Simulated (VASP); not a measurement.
Write the native input for VASP 6.6.1 that does the following.

- Task: single point
- Functional: PBEsol
- Dispersion: D3(BJ)
- Potentials or basis: VASP PAW PBE potentials, release 64 (P)
- Cutoff: 500 eV
- k mesh: 18 × 18 × 18
- Occupations: gaussian, width 0.1 eV
- Spin: no spin polarisation
- Dipole correction: no
- Further INCAR settings: ALGO = Normal; EDIFF = 1e-06; NBANDS = 8

The structure of P lies in POSCAR:

```
P
1.0
    2.3074618312      0.0000000000      0.0000000000
    0.0000000000      2.3074618312      0.0000000000
    0.0000000000      0.0000000000      2.3074618312
P
1
Direct
    0.0000000000      0.0000000000      0.0000000000
```

This isn't the form of P at room conditions, which is orthorhombic.

One way to write it, as run:

INCAR

```
SYSTEM = P
PREC = Accurate
ENCUT = 500
EDIFF = 1E-6
ISMEAR = 0
SIGMA = 0.1
LREAL = .FALSE.
LASPH = .TRUE.
NELM = 120
ALGO = Normal
ISIF = 2
LWAVE = .FALSE.
LCHARG = .FALSE.
GGA = PS
IVDW = 12
NBANDS = 8
GGA_COMPAT = .FALSE.
```

KPOINTS

```
Automatic mesh
0
G
  18 18 18
  0 0 0
```

Potentials or basis: VASP PAW PBE potentials, release 64 (P).

The run is started by

```console
$ cat potpaw_PBE.64/P/POTCAR > POTCAR
$ mpirun -np 1 vasp_std > vasp.out
```

It gave:

| Property | Result |
| --- | --- |
| Pressure | 18.8 GPa |
| Band gap on the k mesh | zero (an odd number of electrons rules out a gap without spin polarisation) |
| Dispersion energy per atom | -0.463 eV |

Caveat: the cell stands under pressure; the PAW data sets were made with another functional, which shifts forces and pressure a little; an odd number of electrons without spin polarisation forces a metal; a magnetic or distorted state may lie lower.

Wall time 15 s on 1 thread of Intel(R) Xeon(R) Processor (Emerald Rapids), on a shared host, peak memory 0.13 GiB.
